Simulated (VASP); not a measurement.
Input of a VASP 6.6.1 run:

INCAR

```
PREC = Accurate
ENCUT = 500
EDIFF = 1E-6
ISMEAR = 0
SIGMA = 0.2
LREAL = False
LASPH = True
NELM = 120
ALGO = Normal
ISIF = 2
LWAVE = False
LCHARG = False
GGA = PE
NBANDS = 26
GGA_COMPAT = False
```

Contents of KPOINTS:

```
regular mesh
0
Gamma
  4 4 7
```

Contents of POSCAR:

```
InSb
1.0
    5.9204200000      0.0000000000      0.0000000000
    0.0000000000      5.9380040000      0.0000000000
    0.0000000000      0.0000000000      3.2224990000
In Sb
2 2
Direct
    0.0000000000      0.0000000000      0.0088050000
    0.5000000000      0.5000000000      0.9911950000
    0.0000000000      0.5000000000      0.2769970000
    0.5000000000      0.0000000000      0.7230030000
```

Potentials or basis: VASP PAW PBE potentials, release 64 (In_d, Sb).

The run is started by

```sh
$ cat potpaw_PBE.64/In_d/POTCAR potpaw_PBE.64/Sb/POTCAR > POTCAR
$ mpirun -np 1 vasp_std > vasp.out
```

(1) Predict the pressure.

(2) Estimate the band gap on the k mesh.

## Answers

(1) 0.1 GPa.

(2) zero (bands 18 and 19 overlap by 2.52 eV).

Caveat: spin-orbit coupling is left out, which moves the levels of the heavy elements.

The PBE single point behind this (4 atoms in its input) took 2.5 min (wall time) on one MPI rank of Intel Xeon 8259CL. The host was shared with other jobs, which can slow a run.
